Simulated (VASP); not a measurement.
Here is a VASP 6.6.1 calculation.

INCAR

```
SYSTEM = Co
  PREC = Accurate
  ENCUT = 520
  EDIFF = 1E-6
  ISMEAR = 0
  SIGMA = 0.1
  LREAL = .FALSE.
  LASPH = .TRUE.
  NELM = 150
  ALGO = Normal
  ISIF = 2
  LWAVE = .FALSE.
  LCHARG = .FALSE.
  ISPIN = 2
  MAGMOM = 1.81 1.83 1.81 1.83
  LORBIT = 11
  LMAXMIX = 4
  GGA = PS
  NBANDS = 30
```

The input KPOINTS:

```
Automatic mesh
0
G
  18 18 6
  0 0 0
```

The input POSCAR:

```
Co
1.0
    2.5031514195      0.0000000000      0.0000000000
   -1.2515757097      2.1677927188      0.0000000000
    0.0000000000      0.0000000000      8.1224377630
Co
4
Direct
    0.0000000000      0.0000000000      0.0000000000
    0.3333333333      0.6666666667      0.2500000000
    0.0000000000      0.0000000000      0.5000000000
    0.6666666667      0.3333333333      0.7500000000
```

Potentials or basis: VASP PAW PBE potentials, release 64 (Co).

Command:

```sh
$ cat potpaw_PBE.64/Co/POTCAR > POTCAR
$ mpirun -np 1 vasp_std > vasp.out
```

Task: Estimate the pressure.

Result: -13.1 GPa.

Task: Predict the site moments.

Result: Co +1.64, +1.65 (each value once) μB.

Task: Estimate the net moment.

Result: 6.51 μB per cell.

Stress tensor (GPa, compression positive):
```
-13.13   0.00   0.00
  0.00 -13.13   0.00
  0.00   0.00 -13.01
```

Caveat: the cell stands under tension; the PAW data sets were made with another functional, which shifts forces and pressure a little.

Run time: the PBEsol single point behind this (4 atoms in its input) took 5.2 min of wall time on one MPI rank of Intel Xeon 8481C. The host was shared with other jobs.
